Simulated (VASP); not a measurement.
# Zr (Pm-3m) in VASP: single point with PBE

Aim: the single point of Zr with PBE.

All numbers are computed with VASP 6.6.1; they aren't measurements. Logs are shortened: lines on timing, memory, paths and dates and some standing lists are left out, and cuts for length are marked.

## Step 1: The cell of the first run

Symmetry: Pm-3m, No. 221, cubic system. The conventional cell has a = 2.650 Å, b = 2.650 Å, c = 2.650 Å, α = 90.00°, β = 90.00°, γ = 90.00°. Zr (site symmetry m-3m) has 6 Zr at 2.65 Å within 3.5 Å.

This isn't the form of Zr at room conditions, which is hcp.

## Step 2: Single point, PBE (18.60 Å³/atom)

Contents of INCAR:

```
SYSTEM = Zr
  PREC = Accurate
  ENCUT = 500
  EDIFF = 1E-6
  ISMEAR = -1
  SIGMA = 0.1
  LREAL = .False.
  LASPH = .True.
  NELM = 120
  ALGO = Normal
  ISIF = 2
  LWAVE = .False.
  LCHARG = .True.
  GGA = PE
  LELF = .True.
  LVHAR = .True.
  NBANDS = 12
  GGA_COMPAT = .False.
```

Contents of KPOINTS:

```
regular mesh
0
Gamma
  14 14 14
  0 0 0
```

Contents of POSCAR:

```
Zr
1.0
    2.6495173786      0.0000000000      0.0000000000
    0.0000000000      2.6495173786      0.0000000000
    0.0000000000      0.0000000000      2.6495173786
Zr
1
Direct
    0.0000000000      0.0000000000      0.0000000000
```

Potentials or basis: VASP PAW PBE potentials, release 64 (Zr_sv).

Run with:

```
$ cat potpaw_PBE.64/Zr_sv/POTCAR > POTCAR
$ mpirun -np 1 vasp_std > vasp.out
```

OUTCAR:

```text
SYSTEM = Zr
   PREC = Accurate
   ENCUT = 500
   EDIFF = 1E-6
   ISMEAR = -1
   LREAL = .False.
   LASPH = .True.
   NELM = 120
   ISIF = 2
   GGA = PE

 ion  position               nearest neighbor table
   1  0.000  0.000  0.000-

  LATTYP: Found a simple cubic cell.
 ALAT       =     2.6495173786

  Lattice vectors:

 A1 = (   2.6495173786,   0.0000000000,   0.0000000000)
 A2 = (   0.0000000000,   2.6495173786,   0.0000000000)
 A3 = (   0.0000000000,   0.0000000000,   2.6495173786)

Analysis of symmetry for initial positions (statically):
=====================================================================
 Subroutine PRICEL returns:
 Original cell was already a primitive cell.

 Routine SETGRP: Setting up the symmetry group for a
 simple cubic supercell.

 Subroutine GETGRP returns: Found 48 space group operations
 (whereof 48 operations were pure point group operations)
 out of a pool of 48 trial point group operations.

The static configuration has the point symmetry O_h .

Analysis of symmetry for dynamics (positions and initial velocities):
=====================================================================
 Subroutine PRICEL returns:
 Original cell was already a primitive cell.

 Routine SETGRP: Setting up the symmetry group for a
 simple cubic supercell.

 Subroutine GETGRP returns: Found 48 space group operations
 (whereof 48 operations were pure point group operations)
 out of a pool of 48 trial point group operations.

The dynamic configuration has the point symmetry O_h .

 Subroutine INISYM returns: Found 48 space group operations
 (whereof 48 operations are pure point group operations),
 and found     1 'primitive' translations

----------------------------------------------------------------------------------------

                                     Primitive cell

  volume of cell :      18.5995

  direct lattice vectors                    reciprocal lattice vectors
     2.649517379  0.000000000  0.000000000     0.377427228  0.000000000  0.000000000
     0.000000000  2.649517379  0.000000000     0.000000000  0.377427228  0.000000000
     0.000000000  0.000000000  2.649517379     0.000000000  0.000000000  0.377427228

  length of vectors
     2.649517379  2.649517379  2.649517379     0.377427228  0.377427228  0.377427228

  position of ions in fractional coordinates (direct lattice)
     0.000000000  0.000000000  0.000000000

  ion indices of the primitive-cell ions
   primitive index   ion index
                 1           1

----------------------------------------------------------------------------------------

 KPOINTS: regular mesh

Automatic generation of k-mesh.
 Grid dimensions read from file:
 generate k-points for:   14   14   14

 Generating k-lattice:

  Cartesian coordinates                     Fractional coordinates (reciprocal lattice)
     0.026959088  0.000000000  0.000000000     0.071428571  0.000000000  0.000000000
     0.000000000  0.026959088  0.000000000     0.000000000  0.071428571  0.000000000
     0.000000000  0.000000000  0.026959088     0.000000000  0.000000000  0.071428571

  Length of vectors
     0.026959088  0.026959088  0.026959088

  Shift w.r.t. Gamma in fractional coordinates (k-lattice)
     0.000000000  0.000000000  0.000000000

 Subroutine IBZKPT returns following result:
 ===========================================

 Found    120 irreducible k-points:

 Following reciprocal coordinates:
            Coordinates               Weight
  0.000000  0.000000  0.000000      1.000000
  0.071429  0.000000  0.000000      6.000000
  0.142857  0.000000  0.000000      6.000000
  0.214286  0.000000  0.000000      6.000000
  0.285714  0.000000  0.000000      6.000000
  0.357143  0.000000  0.000000      6.000000
[... 16 lines left out ...]
  0.285714  0.214286  0.000000     24.000000
  0.357143  0.214286  0.000000     24.000000
 [... further k-points ...]
   k-points           NKPTS =    120   k-points in BZ     NKDIM =    120   number of bands    NBANDS=     12
   number of dos      NEDOS =    301   number of ions     NIONS =      1
   total plane-waves  NPLWV =   8000
   dimension x,y,z NGX =    20 NGY =   20 NGZ =   20
   dimension x,y,z NGXF=    40 NGYF=   40 NGZF=   40
   ions per type =               1
   NGX,Y,Z   is equivalent  to a cutoff of  12.55, 12.55, 12.55 a.u.
   NGXF,Y,Z  is equivalent  to a cutoff of  25.10, 25.10, 25.10 a.u.
 SYSTEM =  Zr
   PREC   = accura    normal or accurate (medium, high low for compatibility)
   ISTART =      0    job   : 0-new  1-cont  2-samecut
   ICHARG =      2    charge: 1-file 2-atom 10-const
   ISPIN  =      1    spin polarized calculation?
   LNONCOLLINEAR =      F non collinear calculations
   LSORBIT =      F    spin-orbit coupling
   LASPH  =      T    aspherical Exc in radial PAW
   ENCUT  =  500.0 eV  36.75 Ry    6.06 a.u.   4.83  4.83  4.83*2*pi/ulx,y,z
   NELM   =    120;   NELMIN=  2; NELMDL= -5     # of ELM steps
   EDIFF  = 0.1E-05   stopping-criterion for ELM
   LREAL  =      F    real-space projection
   EDIFFG = 0.1E-04   stopping-criterion for IOM
   NSW    =      0    number of steps for IOM
   IBRION =     -1    ionic relax: 0-MD 1-quasi-New 2-CG
   NFREE  =      0    steps in history (QN), initial steepest desc. (CG)
   ISIF   =      2    stress and relaxation
   ISYM   =      2    0-nonsym 1-usesym 2-fastsym
   POTIM  = 0.5000    time-step for ionic-motion
   TEBEG  =    0.0;   TEEND  =   0.0 temperature during run
   PSTRESS=    0.0 pullay stress
   NELECT =      12.0000    total number of electrons
   NUPDOWN=      -1.0000    fix difference up-down
   EMIN   =  10.00;   EMAX   =-10.00  energy-range for DOS
   EFERMI =   0.00;   METHOD = LEGACY
   ISMEAR =    -1;   SIGMA  =   0.10  broadening in eV -4-tet -1-fermi 0-gaus
   EFERMI_NEDOS =   21; number of points for ismear=-14 and -15
   IALGO  =     38    algorithm
   IMIX   =      4    mixing-type and parameters
     AMIX     =   0.40;   BMIX     =  1.00
     AMIX_MAG =   1.60;   BMIX_MAG =  1.00
  volume/ion in A,a.u.               =      18.60       125.52
  Fermi-wavevector in a.u.,A,eV,Ry     =   1.414605  2.673216 27.226712  2.001107
  Thomas-Fermi vector in A             =   2.536130
   LORBIT       =      0    0 simple, 1 ext, 2 COOP (PROOUT), +10 PAW based schemes
   GGA     = PE    functional components
   LHFCALC =     F    Hartree Fock is set to
   AEXX    =    0.0000 exact exchange contribution
   IVDW    =     0    specifies the selected vdW correction
   LEPSILON=     F    determine dielectric tensor
   LRPA    =     F    only Hartree local field effects (RPA)
 non-spin polarized calculation
  energy-cutoff  :      500.00
  volume of cell :       18.60
 maximum number of plane-waves:       484
 NGX is ok and might be reduce to    20

 number of electron      12.0000001 magnetization

 Free energy of the ion-electron system (eV)
  ---------------------------------------------------
  ext. energy  EPLUGINS =         0.00000000
  ---------------------------------------------------
  free energy    TOTEN  =        -7.15100481 eV

  energy without entropy =       -7.10515046  energy(sigma->0) =       -7.12807764

 E-fermi :  11.3815     XC(G=0): -12.0488

 val. band max:       11.3802085186   @ k =   0.4286   0.3571   0.2143
 cond. band min:      11.3869799231   @ k =   0.4286   0.1429   0.0000
 fundamental gap:      0.0067714045
 Fermi energy:        11.3814558922

 k-point     1 :       0.0000    0.0000    0.0000
  band No.  band energies     occupation
      1     -37.1800      2.00000
      2     -13.8734      2.00000
      3     -13.8734      2.00000
      4     -13.8734      2.00000
      5       6.0559      2.00000
      6       8.8208      2.00000
      7       8.8208      2.00000
      8      18.8783      0.00000
      9      18.8783      0.00000
     10      18.8783      0.00000
     11      26.7607      0.00000
     12      26.7607      0.00000

 k-point     2 :       0.0714    0.0000    0.0000
  band No.  band energies     occupation
      1     -37.1616      2.00000
      2     -14.0205      2.00000
      3     -13.8610      2.00000
      4     -13.8610      2.00000
      5       6.2301      2.00000
      6       8.8707      2.00000
      7       9.0471      2.00000
      8      18.5130      0.00000
      9      18.5130      0.00000
     10      18.9016      0.00000
     11      26.0350      0.00000
     12      27.1744      0.00000

 k-point     3 :       0.1429    0.0000    0.0000
  band No.  band energies     occupation
      1     -37.1097      2.00000
      2     -14.4187      2.00000
      3     -13.8261      2.00000
      4     -13.8261      2.00000
      5       6.6826      2.00000
      6       9.0144      2.00000
      7       9.7205      2.00000
      8      17.6457      0.00000
      9      17.6457      0.00000
     10      18.9675      0.00000
     11      24.5589      0.00000
     12      28.1636      0.00000
[... 286 lines left out ...]
 k-point    23 :       0.2857    0.2143    0.0000
  band No.  band energies     occupation
      1     -36.8045      2.00000
      2     -15.3885      2.00000
      3     -14.7554      2.00000
      4     -13.6241      2.00000
      5       8.7677      2.00000
      6      10.3639      1.99992
      7      12.5013      0.00003
      8      14.6380      0.00000
      9      15.9881      0.00000
     10      17.1972      0.00000
     11      23.5423      0.00000
     12      26.3010      0.00000

 k-point    24 :       0.3571    0.2143    0.0000
  band No.  band energies     occupation
      1     -36.7264      2.00000
      2     -15.8590      2.00000
      3     -14.6882      2.00000
      4     -13.5735      2.00000
      5       9.1311      2.00000
      6      10.2973      1.99996
      7      12.6176      0.00001
      8      15.3196      0.00000
      9      15.5393      0.00000
     10      17.3235      0.00000
     11      22.9738      0.00000
     12      27.1051      0.00000

 [... further k-points ...]

------------------------ aborting loop because EDIFF is reached ----------------------------------------

  FORCE on cell =-STRESS in cart. coord.  units (eV):
  Direction    XX          YY          ZZ          XY          YZ          ZX
  --------------------------------------------------------------------------------------
  -------------------------------------------------------------------------------------
  Total        3.8876587      3.8876587      3.8876587      0.0000000      0.0000000      0.0000000
  in kB      334.8870801    334.8870801    334.8870801      0.0000000      0.0000000      0.0000000
  external PRESSURE =     334.8870801 kB  Pullay stress =       0.0000000 kB

 VOLUME and BASIS-vectors are now :
 -----------------------------------------------------------------------------
  energy-cutoff  :      500.00
  volume of cell :       18.60
      direct lattice vectors                 reciprocal lattice vectors
     2.649517379  0.000000000  0.000000000     0.377427228  0.000000000  0.000000000
     0.000000000  2.649517379  0.000000000     0.000000000  0.377427228  0.000000000
     0.000000000  0.000000000  2.649517379     0.000000000  0.000000000  0.377427228

 POSITION                                       TOTAL-FORCE (eV/Angst)
 -----------------------------------------------------------------------------------
      0.00000      0.00000      0.00000         0.000000      0.000000      0.000000
 -----------------------------------------------------------------------------------
    total drift:                                0.000000      0.000000      0.000000

  FREE ENERGIE OF THE ION-ELECTRON SYSTEM (eV)
  ---------------------------------------------------
  free  energy   TOTEN  =        -7.1510048073 eV

  energy  without entropy=       -7.1051504632  energy(sigma->0) =       -7.12807764
```

Run time: 14 s. Hardware: 1 thread of Intel Xeon 8481C, shared host; peak memory 0.14 GiB.

What came out:

| Quantity | Value |
| --- | --- |
| Free energy | -7.1510 eV |
| Pressure | 33.5 GPa |
| Band gap on the k mesh | zero (bands 6 and 7 overlap by 3.81 eV) |

Levels at points of the mesh, in eV from the Fermi level:
```tsv
k point	band 2	band 3	band 4	band 5	band 6	band 7	band 8	band 9	band 10	band 11
(0.00, 0.00, 0.00)	-25.25	-25.25	-25.25	-5.33	-2.56	-2.56	7.50	7.50	7.50	15.38
(0.50, 0.00, 0.00)	-27.83	-25.00	-25.00	-1.86	-1.38	1.15	3.00	3.00	8.00	12.71
(0.50, 0.50, 0.00)	-27.40	-27.40	-24.76	-4.60	-0.14	3.99	3.99	6.93	6.93	10.39
(0.50, 0.50, 0.50)	-27.02	-27.02	-27.02	-2.57	-2.57	-2.57	6.34	10.73	10.73	14.90
```

Caveat: the cell stands under pressure.
